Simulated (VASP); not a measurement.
Crystal: KGe3Pb.

```
CELL_PARAMETERS angstrom
6.70819 0.00000 0.00000
-3.35409 5.80946 0.00000
0.00000 0.00000 7.74171
ATOMIC_POSITIONS crystal
K 0.33333 0.66667 0.75000
K 0.66667 0.33333 0.25000
Ge 0.20805 0.41610 0.25000
Ge 0.79195 0.20805 0.75000
Ge 0.79195 0.58390 0.75000
Ge 0.20805 0.79195 0.25000
Ge 0.58390 0.79195 0.25000
Ge 0.41610 0.20805 0.75000
Pb 0.00000 0.00000 0.50000
Pb 0.00000 0.00000 0.00000
```

```yaml
Program: VASP 6.6.1
Task: relaxation of cell and atoms
Functional: PBE
Potentials_or_basis: VASP PAW PBE potentials, release 64 (K_sv, Ge_d, Pb_d)
Cutoff: 600 eV
k_mesh: 6 × 6 × 6
Occupations: gaussian, width 0.1 eV
Spin: no spin polarisation
```

At the start: pressure -0.0 GPa; volume 30.17 Å³/atom.

Question: Where does the relaxation end?

Answer: Over 12 steps the energy falls by 3.3 meV/atom and the volume is 30.22 Å³/atom (+0.2 %); space group P6_3/mmc (No. 194, to 0.1 Å) before and after.

The path:
```
step  energy change (eV)  largest force (eV/Å)  pressure (GPa)  volume (Å³)
   1              0.0000                0.1951           -0.04       301.70
   2             -0.0113                0.0748            0.10       301.40
   3             -0.0164                0.0694            0.26       301.06
   4             -0.0243                0.0415            0.08       302.28
   5             -0.0294                0.0091           -0.13       303.72
   6             -0.0263                0.0504           -0.52       306.56
   7             -0.0303                0.0088           -0.16       304.54
   8             -0.0302                0.0137           -0.23       304.79
   9             -0.0322                0.0074           -0.14       303.67
  10             -0.0329                0.0261           -0.05       302.68
  11             -0.0330                0.0294           -0.04       302.51
  12             -0.0332                0.0067           -0.02       302.19
```

Final structure:
```
CELL_PARAMETERS angstrom
6.81564 0.00000 0.00000
-3.40782 5.90252 0.00000
0.00000 0.00000 7.51163
ATOMIC_POSITIONS crystal
K 0.33333 0.66667 0.75000
K 0.66667 0.33333 0.25000
Ge 0.21094 0.42188 0.25000
Ge 0.78906 0.21094 0.75000
Ge 0.78906 0.57812 0.75000
Ge 0.21094 0.78906 0.25000
Ge 0.57812 0.78906 0.25000
Ge 0.42188 0.21094 0.75000
Pb 0.00000 0.00000 0.50000
Pb 0.00000 0.00000 0.00000
```

The PBE cell relaxation behind this (10 atoms in its input) took 28 min of wall time on 2 MPI ranks of Intel Xeon 6975P-C (Granite Rapids). Command: `mpirun -np 2 vasp_std > vasp.out`. The host was shared with other jobs.
